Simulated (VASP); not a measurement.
# Si16Ge (a cell with a defect) in VASP: further runs

The runs below take Si16Ge (a cell with a defect) through single point, with PBE.

Program: VASP 6.6.1. These are calculated values, not measurements. Logs are shortened: lines on timing, memory, paths and dates and some standing lists are left out, and cuts for length are marked.

## (1) The cell of the first run

The cell holds a defect, 17 atoms: a = 7.679 Å, b = 7.679 Å, c = 7.679 Å, α = 60.00°, β = 60.00°, γ = 60.00°.

## (2) Single point, PBE

Contents of INCAR:

```
SYSTEM = Si16Ge
PREC     = Accurate       ! precision mode
ENCUT    = 520            ! plane-wave cutoff, eV
EDIFF    = 1E-7           ! SCF threshold, eV
ISMEAR   = 0              ! smearing method
SIGMA    = 0.02           ! smearing width, eV
LREAL    = Auto         
LASPH    = .TRUE.         ! aspherical terms in the spheres
NELM     = 60             ! most SCF steps
ALGO     = Normal         ! electronic algorithm
ISIF     = 2              ! what is computed and relaxed
LWAVE    = .FALSE.        ! write WAVECAR
LCHARG   = .FALSE.        ! write CHGCAR
GGA      = PE             ! functional
NBANDS   = 53             ! bands
```

Contents of KPOINTS:

```
regular mesh
0
G
  2 2 2
  0 0 0
```

Contents of POSCAR:

```
Si16Ge
1.0
    0.0000000000      5.4300000000      5.4300000000
    5.4300000000      0.0000000000      5.4300000000
    5.4300000000      5.4300000000      0.0000000000
Si Ge
16 1
Direct
   -0.0055967772     -0.0058636280      0.0055573665
    0.1224850829      0.1166935543      0.1367697974
    0.0000131676     -0.0002919890      0.4999767035
    0.1170779006      0.1221184162      0.6237009208
   -0.0027741252      0.5024708103      0.0027752302
    0.1273457643      0.6235982505      0.1239087477
   -0.0050603131      0.5047610497      0.4948669429
    0.1237500921      0.6364839779      0.6169839779
    0.5051104052     -0.0053525783      0.0050542357
    0.6238862799      0.1269991713      0.1248533149
    0.5027921731     -0.0030389503      0.4971720994
    0.6368094843      0.1233991713      0.6224275322
    0.5000256906      0.4996546041     -0.0000461326
    0.6248349908      0.6237027624      0.1237830571
    0.5056479742      0.5052905157      0.4943520258
    0.6239778085      0.6246094843      0.6272697053
    0.2500196133      0.2496796501      0.7499848066
```

Potentials or basis: VASP PAW PBE potentials, release 64 (Si, Ge_d).

On the command line:

```sh
$ cat potpaw_PBE.64/Si/POTCAR potpaw_PBE.64/Ge_d/POTCAR > POTCAR
$ mpirun -np 1 vasp_std > vasp.out
```

OUTCAR:

```text
SYSTEM = Si16Ge
   PREC = Accurate
   ENCUT = 520
   EDIFF = 1E-7
   ISMEAR = 0
   LREAL = Auto
   LASPH = .TRUE.
   NELM = 60
   ISIF = 2
   GGA = PE

 ion  position               nearest neighbor table
   1  0.994  0.994  0.006-  10 2.32   6 2.32   2 2.39   4 2.39  17 2.78
   2  0.122  0.117  0.137-   3 2.28   1 2.39   9 2.40   5 2.42  17 2.43
   3  0.000  1.000  0.500-   4 2.28  12 2.28   2 2.28   8 2.28
   4  0.117  0.122  0.624-   3 2.28   1 2.39   7 2.40  11 2.42  17 2.43
   5  0.997  0.502  0.003-   6 2.34  14 2.34   2 2.42   8 2.42  17 2.75
   6  0.127  0.624  0.124-   1 2.32   7 2.33   5 2.34  13 2.34
   7  0.995  0.505  0.495-   6 2.33  16 2.33   4 2.40   8 2.40  17 2.77
   8  0.124  0.636  0.617-   3 2.28  15 2.39   7 2.40   5 2.42  17 2.43
   9  0.505  0.995  0.005-  10 2.33  14 2.33  12 2.40   2 2.40  17 2.77
  10  0.624  0.127  0.125-   1 2.32   9 2.33  11 2.33  13 2.34
  11  0.503  0.997  0.497-  10 2.33  16 2.33  12 2.42   4 2.42  17 2.75
  12  0.637  0.123  0.622-   3 2.28  15 2.39   9 2.40  11 2.42  17 2.43
  13  0.500  0.500  1.000-  10 2.34   6 2.34  16 2.34  14 2.34
  14  0.625  0.624  0.124-  15 2.32   9 2.33   5 2.34  13 2.34
  15  0.506  0.505  0.494-  16 2.32  14 2.32  12 2.39   8 2.39  17 2.78
  16  0.624  0.625  0.627-  15 2.32   7 2.33  11 2.33  13 2.34
  17  0.250  0.250  0.750-   2 2.43   4 2.43  12 2.43   8 2.43  11 2.75   5 2.75   9 2.77   7 2.77
                             1 2.78  15 2.78

  LATTYP: Found a face centered cubic cell.
 ALAT       =    10.8600000000

  Lattice vectors:

 A1 = (   0.0000000000,   5.4300000000,   5.4300000000)
 A2 = (   5.4300000000,   0.0000000000,   5.4300000000)
 A3 = (   5.4300000000,   5.4300000000,   0.0000000000)

Analysis of symmetry for initial positions (statically):
=====================================================================
 Subroutine PRICEL returns:
 Original cell was already a primitive cell.

 Routine SETGRP: Setting up the symmetry group for a
 face centered cubic supercell.

 Subroutine GETGRP returns: Found  1 space group operations
 (whereof  1 operations were pure point group operations)
 out of a pool of 48 trial point group operations.

The static configuration has the point symmetry C_1 .

Analysis of symmetry for dynamics (positions and initial velocities):
=====================================================================
 Subroutine PRICEL returns:
 Original cell was already a primitive cell.

 Routine SETGRP: Setting up the symmetry group for a
 face centered cubic supercell.

 Subroutine GETGRP returns: Found  1 space group operations
 (whereof  1 operations were pure point group operations)
 out of a pool of 48 trial point group operations.

The dynamic configuration has the point symmetry C_1 .

 Subroutine INISYM returns: Found  1 space group operations
 (whereof  1 operations are pure point group operations),
 and found     1 'primitive' translations

----------------------------------------------------------------------------------------

                                     Primitive cell

  volume of cell :     320.2060

  direct lattice vectors                    reciprocal lattice vectors
     0.000000000  5.430000000  5.430000000    -0.092081031  0.092081031  0.092081031
     5.430000000  0.000000000  5.430000000     0.092081031 -0.092081031  0.092081031
     5.430000000  5.430000000  0.000000000     0.092081031  0.092081031 -0.092081031

  length of vectors
     7.679179644  7.679179644  7.679179644     0.159489025  0.159489025  0.159489025

  position of ions in fractional coordinates (direct lattice)
     0.994403223  0.994136372  0.005557366
     0.122485083  0.116693554  0.136769797
     0.000013168  0.999708011  0.499976704
     0.117077901  0.122118416  0.623700921
     0.997225875  0.502470810  0.002775230
     0.127345764  0.623598251  0.123908748
[... 9 lines left out ...]
     0.623977809  0.624609484  0.627269705
     0.250019613  0.249679650  0.749984807

  ion indices of the primitive-cell ions
   primitive index   ion index
                 1           1
                 2           2
                 3           3
                 4           4
                 5           5
                 6           6
[... 9 lines left out ...]
                16          16
                17          17

----------------------------------------------------------------------------------------

 KPOINTS: regular mesh

Automatic generation of k-mesh.
 Grid dimensions read from file:
 generate k-points for:    2    2    2

 Generating k-lattice:

  Cartesian coordinates                     Fractional coordinates (reciprocal lattice)
    -0.046040516  0.046040516  0.046040516     0.500000000  0.000000000  0.000000000
     0.046040516 -0.046040516  0.046040516     0.000000000  0.500000000  0.000000000
     0.046040516  0.046040516 -0.046040516     0.000000000  0.000000000  0.500000000

  Length of vectors
     0.079744512  0.079744512  0.079744512

  Shift w.r.t. Gamma in fractional coordinates (k-lattice)
     0.000000000  0.000000000  0.000000000

 Subroutine IBZKPT returns following result:
 ===========================================

 Found      8 irreducible k-points:

 Following reciprocal coordinates:
            Coordinates               Weight
  0.000000  0.000000  0.000000      1.000000
  0.500000  0.000000  0.000000      1.000000
  0.000000  0.500000  0.000000      1.000000
  0.000000  0.000000  0.500000      1.000000
  0.500000  0.500000  0.500000      1.000000
  0.500000  0.500000  0.000000      1.000000
  0.000000  0.500000  0.500000      1.000000
  0.500000  0.000000  0.500000      1.000000
   k-points           NKPTS =      8   k-points in BZ     NKDIM =      8   number of bands    NBANDS=     53
   number of dos      NEDOS =    301   number of ions     NIONS =     17
   total plane-waves  NPLWV = 216000
   dimension x,y,z NGX =    60 NGY =   60 NGZ =   60
   dimension x,y,z NGXF=   120 NGYF=  120 NGZF=  120
   ions per type =              16   1
   NGX,Y,Z   is equivalent  to a cutoff of  12.99, 12.99, 12.99 a.u.
   NGXF,Y,Z  is equivalent  to a cutoff of  25.98, 25.98, 25.98 a.u.
 SYSTEM =  Si16Ge
   PREC   = accura    normal or accurate (medium, high low for compatibility)
   ISTART =      0    job   : 0-new  1-cont  2-samecut
   ICHARG =      2    charge: 1-file 2-atom 10-const
   ISPIN  =      1    spin polarized calculation?
   LNONCOLLINEAR =      F non collinear calculations
   LSORBIT =      F    spin-orbit coupling
   LASPH  =      T    aspherical Exc in radial PAW
   ENCUT  =  520.0 eV  38.22 Ry    6.18 a.u.  14.28 14.28 14.28*2*pi/ulx,y,z
   NELM   =     60;   NELMIN=  2; NELMDL= -5     # of ELM steps
   EDIFF  = 0.1E-06   stopping-criterion for ELM
   LREAL  =      T    real-space projection
   EDIFFG = 0.1E-05   stopping-criterion for IOM
   NSW    =      0    number of steps for IOM
   IBRION =     -1    ionic relax: 0-MD 1-quasi-New 2-CG
   NFREE  =      0    steps in history (QN), initial steepest desc. (CG)
   ISIF   =      2    stress and relaxation
   ISYM   =      2    0-nonsym 1-usesym 2-fastsym
   POTIM  = 0.5000    time-step for ionic-motion
   TEBEG  =    0.0;   TEEND  =   0.0 temperature during run
   PSTRESS=    0.0 pullay stress
   NELECT =      78.0000    total number of electrons
   NUPDOWN=      -1.0000    fix difference up-down
   EMIN   =  10.00;   EMAX   =-10.00  energy-range for DOS
   EFERMI =   0.00;   METHOD = LEGACY
   ISMEAR =     0;   SIGMA  =   0.02  broadening in eV -4-tet -1-fermi 0-gaus
   EFERMI_NEDOS =   21; number of points for ismear=-14 and -15
   IALGO  =     38    algorithm
   IMIX   =      4    mixing-type and parameters
     AMIX     =   0.40;   BMIX     =  1.00
     AMIX_MAG =   1.60;   BMIX_MAG =  1.00
  volume/ion in A,a.u.               =      18.84       127.11
  Fermi-wavevector in a.u.,A,eV,Ry     =   1.022421  1.932096 14.222785  1.045345
  Thomas-Fermi vector in A             =   2.156100
   LORBIT       =      0    0 simple, 1 ext, 2 COOP (PROOUT), +10 PAW based schemes
   GGA     = PE    functional components
   LHFCALC =     F    Hartree Fock is set to
   AEXX    =    0.0000 exact exchange contribution
   IVDW    =     0    specifies the selected vdW correction
   LEPSILON=     F    determine dielectric tensor
   LRPA    =     F    only Hartree local field effects (RPA)
 non-spin polarized calculation
 Gauss-broadening in eV      SIGMA  =   0.02
  energy-cutoff  :      520.00
  volume of cell :      320.21
 maximum number of plane-waves:      8646
 NGX is ok and might be reduce to    60

 number of electron      77.9999997 magnetization

 Free energy of the ion-electron system (eV)
  ---------------------------------------------------
  ext. energy  EPLUGINS =         0.00000000
  ---------------------------------------------------
  free energy    TOTEN  =       -86.69276596 eV

  energy without entropy =      -86.69265939  energy(sigma->0) =      -86.69271268

 E-fermi :   6.9418     XC(G=0):  -9.7502

 val. band max:        6.9053759617   @ k =   0.0000   0.0000   0.0000
 cond. band min:       6.9796090257   @ k =   0.5000   0.5000   0.0000
 fundamental gap:      0.0742330640
 Fermi energy:         6.9417789613

 k-point     1 :       0.0000    0.0000    0.0000
  band No.  band energies     occupation
      1     -18.2670      2.00000
      2     -18.2668      2.00000
      3     -18.2661      2.00000
      4     -18.2549      2.00000
      5     -18.2510      2.00000
      6      -6.5236      2.00000
[... 43 lines left out ...]
     50       8.1193      0.00000
     51       9.0676      0.00000

 k-point     2 :       0.5000    0.0000    0.0000
  band No.  band energies     occupation
      1     -18.2670      2.00000
      2     -18.2668      2.00000
      3     -18.2661      2.00000
      4     -18.2549      2.00000
      5     -18.2510      2.00000
      6      -6.1908      2.00000
[... 316 lines left out ...]
 k-point     8 :       0.5000    0.0000    0.5000
  band No.  band energies     occupation
      1     -18.2670      2.00000
      2     -18.2668      2.00000
      3     -18.2661      2.00000
      4     -18.2549      2.00000
      5     -18.2510      2.00000
      6      -6.0830      2.00000
[... 43 lines left out ...]
     50      10.3122      0.00000
     51      10.3456      0.00000
 [bands above 51 left out]

------------------------ aborting loop because EDIFF is reached ----------------------------------------

  FORCE on cell =-STRESS in cart. coord.  units (eV):
  Direction    XX          YY          ZZ          XY          YZ          ZX
  --------------------------------------------------------------------------------------
  -------------------------------------------------------------------------------------
  Total       12.7590221     13.4978058     13.6895670      0.0040887      0.0040222     -0.0006395
  in kB       63.8408246     67.5373902     68.4968830      0.0204584      0.0201254     -0.0031998
  external PRESSURE =      66.6250326 kB  Pullay stress =       0.0000000 kB

 VOLUME and BASIS-vectors are now :
 -----------------------------------------------------------------------------
  energy-cutoff  :      520.00
  volume of cell :      320.21
      direct lattice vectors                 reciprocal lattice vectors
     0.000000000  5.430000000  5.430000000    -0.092081031  0.092081031  0.092081031
     5.430000000  0.000000000  5.430000000     0.092081031 -0.092081031  0.092081031
     5.430000000  5.430000000  0.000000000     0.092081031  0.092081031 -0.092081031

 POSITION                                       TOTAL-FORCE (eV/Angst)
 -----------------------------------------------------------------------------------
      5.42834      5.42979     10.79777        -0.002318      0.001801      0.000718
      1.37631      1.40775      1.29874         0.023651     -0.005004      0.017125
      8.14329      2.71495      5.42849        -0.000845      0.000957     -0.000384
      4.04980      4.02243      1.29884        -0.020156      0.001980      0.016575
      2.74349      5.43001      8.14335         0.000567     -0.001547      0.000266
      4.05896      1.36431      4.07763        -0.013073     -0.003551     -0.015002
[... 9 lines left out ...]
      6.79770      6.79427      6.77983         0.008777     -0.003513      0.011225
      5.42818      5.43002      2.71337         0.002325     -0.001099      0.001747
 -----------------------------------------------------------------------------------
    total drift:                                0.001768     -0.000752      0.003341

  FREE ENERGIE OF THE ION-ELECTRON SYSTEM (eV)
  ---------------------------------------------------
  free  energy   TOTEN  =       -86.6927659642 eV

  energy  without entropy=      -86.6926593895  energy(sigma->0) =      -86.69271268
```

Run time: 2.1 min. Hardware: 1 thread of Intel Xeon 6975P-C (Granite Rapids), shared host; peak memory 0.49 GiB.

What came out:

```yaml
Free_energy: -86.6928 eV
Pressure: 6.7 GPa
Largest_force: 0.030 eV/Å
Band_gap_on_the_k_mesh: zero (bands 39 and 40 overlap by 0.34 eV)
```

Forces on the atoms (eV/Å):
```
Si  -0.002  0.002  0.001
Si   0.024 -0.005  0.017
Si  -0.001  0.001  0.000
Si  -0.020  0.002  0.017
Si   0.001 -0.002  0.000
Si  -0.013 -0.004 -0.015
Si   0.001 -0.001  0.001
Si   0.022  0.006 -0.017
Si  -0.002  0.001 -0.002
Si   0.010  0.002 -0.013
Si  -0.001  0.002 -0.002
Si  -0.020 -0.005 -0.015
Si   0.003 -0.001  0.003
Si  -0.013  0.007  0.013
Si   0.000 -0.001 -0.001
Si   0.009 -0.004  0.011
Ge   0.002 -0.001  0.002
```

Stress tensor (GPa, compression positive):
```
6.38 0.00 0.00
0.00 6.75 0.00
0.00 0.00 6.85
```

Caveat: the k points lie up to 0.50 Å⁻¹ apart.

(Continued in part 2 of 2.)

The gap in the log of VASP goes by the Fermi energy; the results here count the filled bands.